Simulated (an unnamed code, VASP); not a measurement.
**As in VASP and in the unnamed code**

Contents of INCAR:

```
SYSTEM = As
PREC = Accurate ; ENCUT = 500
EDIFF = 1E-6 ; ISMEAR = 1
SIGMA = 0.01 ; LREAL = .False.
LASPH = .True. ; NELM = 120
ALGO = Normal ; ISIF = 2
LWAVE = .False. ; LCHARG = .True.
LELF = .True. ; LVHAR = .True.
NBANDS = 12 ; GGA_COMPAT = .False.
```

KPOINTS

```
regular mesh
0
Gamma
  10 10 10
  0 0 0
```

Contents of POSCAR:

```
As
1.0
    1.8799878575      1.0854114956      3.3276505507
   -1.8799878575      1.0854114956      3.3276505507
    0.0000000000     -2.1708229912      3.3276505507
As
2
Direct
    0.7695128170      0.7695128170      0.7695128170
    0.2304871830      0.2304871830      0.2304871830
```

Input for the unnamed code:

```yaml
crystal:
  lattice:
    - [1.8799878575, 1.0854114956, 3.3276505507]
    - [-1.8799878575, 1.0854114956, 3.3276505507]
    - [0.0, -2.1708229912, 3.3276505507]
  atoms:
    - { symbol: As, position: [0.769512817, 0.769512817, 0.769512817] }
    - { symbol: As, position: [0.230487183, 0.230487183, 0.230487183] }
hamiltonian:
  xc: lda
  pseudopotentials:
    kind: paw
    paw:
      As: "pseudopotentials/As.paw"
basis:
  ecutwfc: 420
  fft_grid_basis: typed
kpoints:
  mp_grid: { grid: [10, 10, 10], shift: [0, 0, 0] }
magnetization:
  spin_polarized: false
scf:
  occupations: { method: methfessel_paxton, width: 0.01 }
  lower_state_search: "off"
output:
  stress: true
  write_density: true
  write_potential: true
  elf: true
  volumetric_format: npy
```

Alike in both runs: task single point; functional LDA; k mesh 10 × 10 × 10; occupations methfessel-paxton of order 1, width 0.01 eV; no spin polarisation.

```csv
,VASP,unnamed code
version,VASP 6.6.1,unnamed code
potentials or method,"VASP PAW LDA potentials, release 64 (As), cutoff 500 eV","plane waves (420 eV) with PAW, scalar-relativistic"
valence electrons in the cell,10,30
```

The unnamed code gave:

* pressure (GPa): 0.0
* traceless stress, the component that is largest in VASP (GPa): -0.06

Problem. Estimate VASP's values.

Solution. Pressure (GPa): 0.5; traceless stress, the component that is largest in VASP (GPa): -0.17.

LDA's correlation is that of Perdew and Zunger in VASP and of Perdew and Wang (1992) in the unnamed code. VASP's potentials hold 10 valence electrons a cell and the unnamed code's 30, so a difference there can come from the potentials and not from the codes.

Time and hardware:

- unnamed code: 3.4 s of wall time on 2 threads of an Arm Neoverse V1, started by `dft run input.yaml --threads 2 --pin off --max-ram 5120MiB --backend cpu --events-out ev --progress --plain --runs-dir out`.

Each run was timed once on a shared host, so it is rough. A run may also have computed things that aren't shown. The unnamed code was a development build.
